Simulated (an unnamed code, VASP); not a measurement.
## Hf36N in VASP and in the unnamed code

```
Hf N
1.0
     9.61694    0.00000    0.00000
    -4.80847    8.32851    0.00000
     0.00000    0.00000   10.12154
Hf N
36 1
Direct
  0.10972 0.22119 0.12487
  0.22280 0.11309 0.37386
  0.11314 0.22286 0.62700
  0.22100 0.10944 0.87590
  0.10972 0.55530 0.12623
  0.22277 0.44228 0.37388
  0.10982 0.55560 0.62743
  0.22104 0.44415 0.87592
  0.10968 0.88706 0.12616
  0.22095 0.77678 0.37503
  0.10976 0.88677 0.62737
  0.22187 0.77724 0.87591
  0.44408 0.22098 0.12482
  0.55545 0.10971 0.37346
  0.44239 0.22296 0.62693
  0.55538 0.10983 0.87458
  0.44403 0.55577 0.12481
  0.55192 0.44233 0.37370
  0.44242 0.55202 0.62692
  0.55554 0.44410 0.87596
  0.44340 0.88810 0.12496
  0.55543 0.77837 0.37339
  0.44418 0.88839 0.62572
  0.55538 0.77819 0.87457
  0.77717 0.22196 0.12501
  0.88686 0.10976 0.37333
  0.77687 0.22089 0.62568
  0.88701 0.10987 0.87473
  0.77828 0.55554 0.12607
  0.88835 0.44434 0.37517
  0.77826 0.55545 0.62736
  0.88792 0.44337 0.87580
  0.77717 0.88791 0.12494
  0.88836 0.77675 0.37512
  0.77683 0.88857 0.62564
  0.88790 0.77727 0.87573
  0.33257 0.33258 0.50037
```

Alike in both runs: functional PBE; k mesh 2 × 2 × 2; occupations methfessel-paxton of order 1, width 0.1 eV; no spin polarisation.

The unnamed code relaxed the structure, and its values are those at the end. VASP's run is a single point on that final structure, the one shown.

```csv
,VASP,unnamed code
version,VASP 6.6.1,unnamed code
potentials or method,"VASP PAW PBE potentials, release 64 (Hf_pv, N)",plane-wave PAW DFT
plane-wave cutoff (eV),520,420
valence electrons in the cell,365,941
```

```tsv
	VASP	unnamed code	unnamed code less VASP
rms of the force components (eV/Å)	0.016	0.002	-0.0149
```

The functional is the same, so the differences come from potentials, cutoffs and numerics. VASP's potentials hold 365 valence electrons a cell and the unnamed code's 941, so a difference there can come from the potentials and not from the codes. The unnamed code's warnings: bands unlocked at the loops exit.

The k mesh is coarse, so the values compare programs but aren't converged. Neither program's run includes spin-orbit coupling.

Time and hardware:

|  | VASP | unnamed code |
| --- | --- | --- |
| wall time | not given | 22 s |
| run on | 1 MPI rank | 2 threads |
| processor | AMD EPYC 7R13 (Zen 3) | AMD EPYC 7R13 (Zen 3) |
| GPUs | 1 NVIDIA H100 GPU | 1 NVIDIA H100 GPU |
| launch command | `mpirun -np 1 vasp_std > vasp.out` | not recorded |

Each run was timed once on a shared host, so it is rough. The unnamed code's time covers its whole relaxation, of 4 steps. The unnamed code was a development build. These times show the scale of the cost.
